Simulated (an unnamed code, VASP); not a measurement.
Two plane-wave programs on Zr

The input INCAR:

```
PREC = Accurate
ENCUT = 520
EDIFF = 1E-7
ISMEAR = -1
SIGMA = 0.1
LREAL = F
LASPH = T
NELM = 60
ALGO = Normal
ISIF = 2
LWAVE = F
LCHARG = T
GGA = CA
LELF = T
LVHAR = T
NBANDS = 19
```

File KPOINTS:

```
Automatic mesh
0
Gamma
  13 13 7
```

File POSCAR:

```
Zr
1.0
   -1.7162292323      2.0866693660      1.5280837490
    2.0866693660     -1.7162292323      1.5280837490
    3.4972183073      3.4972183073     -0.8496219658
Zr
2
Direct
    0.0409320301      0.9590679699      1.0000000000
    0.7090679699      0.2909320301      0.5000000000
```

Input for the unnamed code:

```yaml
crystal:
  lattice:
    - [-1.7162292323, 2.086669366, 1.528083749]
    - [2.086669366, -1.7162292323, 1.528083749]
    - [3.4972183073, 3.4972183073, -0.8496219658]
  atoms:
    - { symbol: Zr, position: [0.0409320301, 0.9590679699, 1.0] }
    - { symbol: Zr, position: [0.7090679699, 0.2909320301, 0.5] }
hamiltonian:
  xc: lda
  pseudopotentials:
    kind: paw
    paw:
      Zr: "pseudopotentials/Zr.paw"
basis:
  ecutwfc: 420
  fft_grid_basis: typed
kpoints:
  mp_grid: { grid: [13, 13, 7], shift: [0, 0, 0] }
magnetization:
  spin_polarized: false
scf:
  occupations: { method: fermi_dirac, width: 0.1 }
  lower_state_search: "off"
output:
  stress: true
  write_density: true
  write_potential: true
  elf: true
  volumetric_format: npy
```

Alike in both runs: task single point; functional LDA; k mesh 13 × 13 × 7; occupations fermi-dirac, width 0.1 eV; no spin polarisation.

|  | VASP | unnamed code |
| --- | --- | --- |
| version | VASP 6.6.1 | unnamed code |
| potentials or method | VASP PAW LDA potentials, release 64 (Zr_sv), cutoff 520 eV | plane waves (420 eV) with PAW, scalar-relativistic |
| valence electrons in the cell | 24 | 24 |

VASP gave:

| Quantity | Value |
| --- | --- |
| pressure (GPa) | 4.6 |
| traceless stress, the component that is largest in VASP (GPa) | 0.41 |

Question: Estimate the unnamed code's values.

Answer: Pressure (GPa): 4.5; traceless stress, the component that is largest in VASP (GPa): 0.38.

LDA's correlation is that of Perdew and Zunger in VASP and of Perdew and Wang (1992) in the unnamed code.

Time and hardware:

|  | unnamed code | VASP |
| --- | --- | --- |
| wall time | 5.9 s | not given |
| run on | 2 threads | 1 core |
| processor | Arm Neoverse V2 | Intel Xeon 8259CL |
| launch command | not recorded | `mpirun -np 1 vasp_std > vasp.out` |

Each time is that of a single run on a shared host, so it is rough. A time includes anything else that the run computed. The unnamed code was a development build.
